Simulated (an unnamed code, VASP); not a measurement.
# NbC: VASP beside the unnamed code

```
Nb C
1.0
     0.00000    2.23455    2.23455
     2.23455    0.00000    2.23455
     2.23455    2.23455    0.00000
Nb C
1 1
Direct
  0.00000 0.00000 0.00000
  0.50000 0.50000 0.50000
```

Alike in both runs: task single point; functional PBE; k mesh 10 × 10 × 10; occupations gaussian, width 0.015 eV; no spin polarisation.

|  | VASP | unnamed code |
| --- | --- | --- |
| version | VASP 6.6.1 | unnamed code |
| potentials or method | VASP PAW PBE potentials, release 64 (Nb_sv, C), cutoff 600 eV | all-electron LAPW, scalar-relativistic |

The unnamed code gave:

- gap on the k mesh at the Fermi level (eV): none
- pressure (GPa): 3.1

Q: Which values does VASP return?

A: gap on the k mesh at the Fermi level (eV): none; pressure (GPa): 2.5.

A gap of «none» marks a metal or a gap that the smearing closes. The unnamed code ran all-electron here, and VASP with PAW potentials.

Run times:

- unnamed code: 5.9 s of wall time on 1 thread of an Intel Xeon Platinum 8375C (Ice Lake), started by `dft run input.yaml --threads 1 --pin off --max-ram 3072MiB --backend cpu --events-out ev --progress --plain --runs-dir out`.

Each time is that of a single run on a host shared with other jobs, which can slow it. A time includes anything else that the run computed. The unnamed code was a development build. These times show the scale of the cost.
